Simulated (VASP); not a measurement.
# Al3Cu (P1) in VASP: single point with r2SCAN

Aim: the single point of Al3Cu with r2SCAN.

Everything below comes from runs of VASP 6.6.1. Logs are shortened: lines on timing, memory, paths and dates and some standing lists are left out, and cuts for length are marked.

### Step 1. The cell of the first run

The typed cell holds 4 atoms: a = 2.756 Å, b = 2.828 Å, c = 7.588 Å, α = 89.81°, β = 89.50°, γ = 89.72°.

### Step 2. Single point, r2SCAN

The input, POSCAR:

```
Al3Cu
1.0
    2.7556511709      0.0068593713      0.0121407218
    0.0068593713      2.8282971855      0.0047033599
    0.0328311123      0.0127188925      7.5882174053
Al Cu
3 1
Direct
   -0.0228853893     -0.0222252180      0.4968470408
    0.4830251217      0.4898903899      0.2382610015
    0.4760903076      0.5384974517      0.7670720734
    0.0095014776      0.0128975920      0.0065834851
```

The input, INCAR.step1:

```
  PREC = Accurate
  ENCUT = 520
  ISMEAR = 0
  SIGMA = 0.1
  LREAL = F
  LASPH = T
  NELM = 80
  NBANDS = 18
  GGA = PE
  ALGO = Normal
  EDIFF = 1E-4
  LWAVE = T
  LCHARG = F
```

The input, INCAR.step2:

```
  PREC = Accurate
  ENCUT = 520
  EDIFF = 1E-6
  ISMEAR = 0
  SIGMA = 0.1
  LREAL = F
  LASPH = T
  NELM = 80
  ALGO = Normal
  ISIF = 2
  LWAVE = F
  LCHARG = T
  METAGGA = R2SCAN
  LMIXTAU = T
  LELF = T
  LVHAR = T
  NBANDS = 18
  ISTART = 1
```

The input, KPOINTS:

```
regular mesh
0
Gamma
  8 8 4
```

Potentials or basis: VASP PAW PBE potentials, release 64 (Al, Cu).

Launch:

```bash
> cat potpaw_PBE.64/Al/POTCAR potpaw_PBE.64/Cu/POTCAR > POTCAR
> cp INCAR.step1 INCAR
> mpirun -np 1 vasp_std > vasp.out
> cp INCAR.step2 INCAR
> mpirun -np 1 vasp_std > vasp.out
```

OUTCAR:

```text
PREC = Accurate
   ENCUT = 520
   EDIFF = 1E-6
   ISMEAR = 0
   LREAL = F
   LASPH = T
   NELM = 80
   ISIF = 2
   METAGGA = R2SCAN
   ISTART = 1

 ion  position               nearest neighbor table
   1  0.977  0.978  0.497-   3 2.76   2 2.77   3 2.77   2 2.77   2 2.79   2 2.80   3 2.93   3 2.95

   2  0.483  0.490  0.238-   4 2.59   4 2.64   4 2.64   4 2.71   1 2.77   1 2.77   1 2.79   1 2.80

   3  0.476  0.538  0.767-   4 2.59   4 2.67   4 2.71   1 2.76   1 2.77   4 2.77   1 2.93   1 2.95

   4  0.010  0.013  0.007-   2 2.59   3 2.59   2 2.64   2 2.64   3 2.67   2 2.71   3 2.71   3 2.77

  LATTYP: Found a triclinic cell.
 ALAT       =     2.7556864524
 B/A-ratio  =     2.7536874092
 C/A-ratio  =     1.0263538552
 COS(alpha) =     0.0033495449
 COS(beta)  =     0.0049217093
 COS(gamma) =     0.0087363115

  Lattice vectors:

 A1 = (  -2.7556511709,  -0.0068593713,  -0.0121407218)
 A2 = (  -0.0328311123,  -0.0127188925,  -7.5882174053)
 A3 = (  -0.0068593713,  -2.8282971855,  -0.0047033599)

Analysis of symmetry for initial positions (statically):
=====================================================================
 Subroutine PRICEL returns:
 Original cell was already a primitive cell.

 Routine SETGRP: Setting up the symmetry group for a
 triclinic supercell.

 Subroutine GETGRP returns: Found  1 space group operations
 (whereof  1 operations were pure point group operations)
 out of a pool of  2 trial point group operations.

The static configuration has the point symmetry C_1 .

Analysis of symmetry for dynamics (positions and initial velocities):
=====================================================================
 Subroutine PRICEL returns:
 Original cell was already a primitive cell.

 Routine SETGRP: Setting up the symmetry group for a
 triclinic supercell.

 Subroutine GETGRP returns: Found  1 space group operations
 (whereof  1 operations were pure point group operations)
 out of a pool of  2 trial point group operations.

The dynamic configuration has the point symmetry C_1 .

 Subroutine INISYM returns: Found  1 space group operations
 (whereof  1 operations are pure point group operations),
 and found     1 'primitive' translations

----------------------------------------------------------------------------------------

                                     Primitive cell

  volume of cell :      59.1394

  direct lattice vectors                    reciprocal lattice vectors
     2.755651171  0.006859371  0.012140722     0.362899729 -0.000877520 -0.001568648
     0.006859371  2.828297185  0.004703360    -0.000877520  0.353572741 -0.000588840
     0.032831112  0.012718893  7.588217405    -0.000580075 -0.000217749  0.131786131

  length of vectors
     2.755686452  2.828309414  7.588299088     0.362904180  0.353574320  0.131787588

  position of ions in fractional coordinates (direct lattice)
     0.977114611  0.977774782  0.496847041
     0.483025122  0.489890390  0.238261001
     0.476090308  0.538497452  0.767072073
     0.009501478  0.012897592  0.006583485

  ion indices of the primitive-cell ions
   primitive index   ion index
                 1           1
                 2           2
                 3           3
                 4           4

----------------------------------------------------------------------------------------

 KPOINTS: regular mesh

Automatic generation of k-mesh.
 Grid dimensions read from file:
 generate k-points for:    8    8    4

 Generating k-lattice:

  Cartesian coordinates                     Fractional coordinates (reciprocal lattice)
     0.045362466 -0.000109690 -0.000196081     0.125000000 -0.000000000  0.000000000
    -0.000109690  0.044196593 -0.000073605    -0.000000000  0.125000000  0.000000000
    -0.000145019 -0.000054437  0.032946533     0.000000000  0.000000000  0.250000000

  Length of vectors
     0.045363023  0.044196790  0.032946897

  Shift w.r.t. Gamma in fractional coordinates (k-lattice)
     0.000000000  0.000000000  0.000000000

 Subroutine IBZKPT returns following result:
 ===========================================

 Found    132 irreducible k-points:

 Following reciprocal coordinates:
            Coordinates               Weight
  0.000000  0.000000  0.000000      1.000000
  0.125000  0.000000 -0.000000      2.000000
  0.250000  0.000000 -0.000000      2.000000
  0.375000  0.000000  0.000000      2.000000
  0.500000  0.000000 -0.000000      1.000000
  0.000000  0.125000  0.000000      2.000000
[... 16 lines left out ...]
  0.125000  0.375000  0.000000      2.000000
  0.250000  0.375000  0.000000      2.000000
 [... further k-points ...]
   k-points           NKPTS =    132   k-points in BZ     NKDIM =    132   number of bands    NBANDS=     18
   number of dos      NEDOS =    301   number of ions     NIONS =      4
   total plane-waves  NPLWV =  26880
   dimension x,y,z NGX =    20 NGY =   24 NGZ =   56
   dimension x,y,z NGXF=    40 NGYF=   48 NGZF=  112
   ions per type =               3   1
   NGX,Y,Z   is equivalent  to a cutoff of  12.07, 14.11, 12.27 a.u.
   NGXF,Y,Z  is equivalent  to a cutoff of  24.13, 28.21, 24.54 a.u.
 SYSTEM =  unknown system
   PREC   = accura    normal or accurate (medium, high low for compatibility)
   ISTART =      1    job   : 0-new  1-cont  2-samecut
   ICHARG =      0    charge: 1-file 2-atom 10-const
   ISPIN  =      1    spin polarized calculation?
   LNONCOLLINEAR =      F non collinear calculations
   LSORBIT =      F    spin-orbit coupling
   LASPH  =      T    aspherical Exc in radial PAW
   ENCUT  =  520.0 eV  38.22 Ry    6.18 a.u.   5.12  5.26 14.11*2*pi/ulx,y,z
   NELM   =     80;   NELMIN=  2; NELMDL=  0     # of ELM steps
   EDIFF  = 0.1E-05   stopping-criterion for ELM
   LREAL  =      F    real-space projection
   EDIFFG = 0.1E-04   stopping-criterion for IOM
   NSW    =      0    number of steps for IOM
   IBRION =     -1    ionic relax: 0-MD 1-quasi-New 2-CG
   NFREE  =      0    steps in history (QN), initial steepest desc. (CG)
   ISIF   =      2    stress and relaxation
   ISYM   =      2    0-nonsym 1-usesym 2-fastsym
   POTIM  = 0.5000    time-step for ionic-motion
   TEBEG  =    0.0;   TEEND  =   0.0 temperature during run
   PSTRESS=    0.0 pullay stress
   NELECT =      20.0000    total number of electrons
   NUPDOWN=      -1.0000    fix difference up-down
   EMIN   =  10.00;   EMAX   =-10.00  energy-range for DOS
   EFERMI =   0.00;   METHOD = LEGACY
   ISMEAR =     0;   SIGMA  =   0.10  broadening in eV -4-tet -1-fermi 0-gaus
   EFERMI_NEDOS =   21; number of points for ismear=-14 and -15
   IALGO  =     38    algorithm
   IMIX   =      4    mixing-type and parameters
     AMIX     =   0.40;   BMIX     =  1.00
     AMIX_MAG =   1.60;   BMIX_MAG =  1.00
  volume/ion in A,a.u.               =      14.78        99.77
  Fermi-wavevector in a.u.,A,eV,Ry     =   1.140580  2.155384 17.700136  1.300923
  Thomas-Fermi vector in A             =   2.277282
   LORBIT       =      0    0 simple, 1 ext, 2 COOP (PROOUT), +10 PAW based schemes
   METAGGA = R2SCAN    functional components
   LHFCALC =     F    Hartree Fock is set to
   AEXX    =    0.0000 exact exchange contribution
   IVDW    =     0    specifies the selected vdW correction
   LEPSILON=     F    determine dielectric tensor
   LRPA    =     F    only Hartree local field effects (RPA)
 non-spin polarized calculation
 Gauss-broadening in eV      SIGMA  =   0.10
  energy-cutoff  :      520.00
  volume of cell :       59.14
 maximum number of plane-waves:      1616
   NGX = 11   NGY = 11   NGZ = 29

 number of electron      20.0000011 magnetization

 Free energy of the ion-electron system (eV)
  ---------------------------------------------------
  ext. energy  EPLUGINS =         0.00000000
  ---------------------------------------------------
  free energy    TOTEN  =       -31.28795757 eV

  energy without entropy =      -31.27861350  energy(sigma->0) =      -31.28328554

 E-fermi :   8.2427     XC(G=0): -11.6348

 val. band max:        8.2336336217   @ k =  -0.1250   0.3750  -0.0000
 cond. band min:       8.2523216697   @ k =   0.1250   0.3750   0.0000
 fundamental gap:      0.0186880480
 Fermi energy:         8.2427448670

 k-point     1 :       0.0000    0.0000    0.0000
  band No.  band energies     occupation
      1      -3.5393      2.00000
      2      -0.9956      2.00000
      3      -0.4060      2.00000
      4       3.9109      2.00000
      5       3.9737      2.00000
      6       4.7800      2.00000
[... 10 lines left out ...]
     17      18.1779      0.00000
     18      18.7216      0.00000

 k-point     2 :       0.1250    0.0000   -0.0000
  band No.  band energies     occupation
      1      -3.2155      2.00000
      2      -0.6965      2.00000
      3      -0.0801      2.00000
      4       3.9808      2.00000
      5       4.0512      2.00000
      6       4.6459      2.00000
[... 10 lines left out ...]
     17      18.0926      0.00000
     18      18.5302      0.00000

 k-point     3 :       0.2500    0.0000   -0.0000
  band No.  band energies     occupation
      1      -2.2514      2.00000
      2       0.1829      2.00000
      3       0.8788      2.00000
      4       4.0991      2.00000
      5       4.2353      2.00000
      6       4.3144      2.00000
[... 10 lines left out ...]
     17      18.2830      0.00000
     18      18.9545      0.00000

 k-point     4 :       0.3750    0.0000    0.0000
  band No.  band energies     occupation
      1      -0.6722      2.00000
      2       1.5516      2.00000
      3       2.3702      2.00000
      4       3.7443      2.00000
      5       4.0201      2.00000
      6       4.2689      2.00000
[... 375 lines left out ...]
      4       3.4899      2.00000
      5       3.9531      2.00000
      6       4.1878      2.00000
[... 10 lines left out ...]
     17      20.0722      0.00000
     18      20.4057      0.00000

 k-point    23 :       0.1250    0.3750    0.0000
  band No.  band energies     occupation
      1      -0.5105      2.00000
      2       1.6792      2.00000
      3       2.5138      2.00000
      4       3.6559      2.00000
      5       4.0253      2.00000
      6       4.2990      2.00000
[... 10 lines left out ...]
     17      16.9725      0.00000
     18      18.4657      0.00000

 k-point    24 :       0.2500    0.3750    0.0000
  band No.  band energies     occupation
      1       0.4032      2.00000
      2       2.3844      2.00000
      3       3.1496      2.00000
      4       4.0439      2.00000
      5       4.1268      2.00000
      6       4.5677      2.00000
[... 10 lines left out ...]
     17      15.0599      0.00000
     18      15.3695      0.00000

 [... further k-points ...]
[... 5 lines left out ...]
  --------------------------------------------------------------------------------------
  -------------------------------------------------------------------------------------
  Total       -0.8716884     -0.2923477     -0.4963982     -0.0653591      0.0343832     -0.1412520
  in kB      -23.6153768     -7.9201474    -13.4481906     -1.7706789      0.9314939     -3.8267339
  external PRESSURE =     -14.9945716 kB  Pullay stress =       0.0000000 kB

 VOLUME and BASIS-vectors are now :
 -----------------------------------------------------------------------------
  energy-cutoff  :      520.00
  volume of cell :       59.14
      direct lattice vectors                 reciprocal lattice vectors
     2.755651171  0.006859371  0.012140722     0.362899729 -0.000877520 -0.001568648
     0.006859371  2.828297185  0.004703360    -0.000877520  0.353572741 -0.000588840
     0.032831112  0.012718893  7.588217405    -0.000580075 -0.000217749  0.131786131

 POSITION                                       TOTAL-FORCE (eV/Angst)
 -----------------------------------------------------------------------------------
      2.71561      2.77846      3.78665        -0.032258      0.190027      0.208198
      1.34223      1.39190      1.81614         0.081760      0.038236     -0.521501
      1.34082      1.53605      5.82902         0.132029     -0.275543      0.450439
      0.02649      0.03663      0.05013        -0.181530      0.047281     -0.137136
 -----------------------------------------------------------------------------------
    total drift:                                0.008777     -0.002067      0.004008

  FREE ENERGIE OF THE ION-ELECTRON SYSTEM (eV)
  ---------------------------------------------------
  free  energy   TOTEN  =       -31.2879575705 eV

  energy  without entropy=      -31.2786135016  energy(sigma->0) =      -31.28328554
```

Wall time 3.7 min (1 thread of Intel Xeon 6975P-C (Granite Rapids), shared host); peak memory 0.26 GiB.

What came out:

| Property | Result |
| --- | --- |
| Free energy | -31.2880 eV |
| Pressure | -1.5 GPa |
| Largest force | 0.544 eV/Å |
| Band gap on the k mesh | zero (band 10 reaches 12.82 eV, above the bottom of band 11 at 6.49 eV) |

Forces in eV/Å, atoms in the order of the input:
```
Al  -0.032  0.190  0.208
Al   0.082  0.038 -0.522
Al   0.132 -0.276  0.450
Cu  -0.182  0.047 -0.137
```

Stress tensor (GPa, compression positive):
```
-2.36 -0.18 -0.38
-0.18 -0.79  0.09
-0.38  0.09 -1.34
```

Caveat: the PAW data sets were made with another functional, which shifts forces and pressure a little.
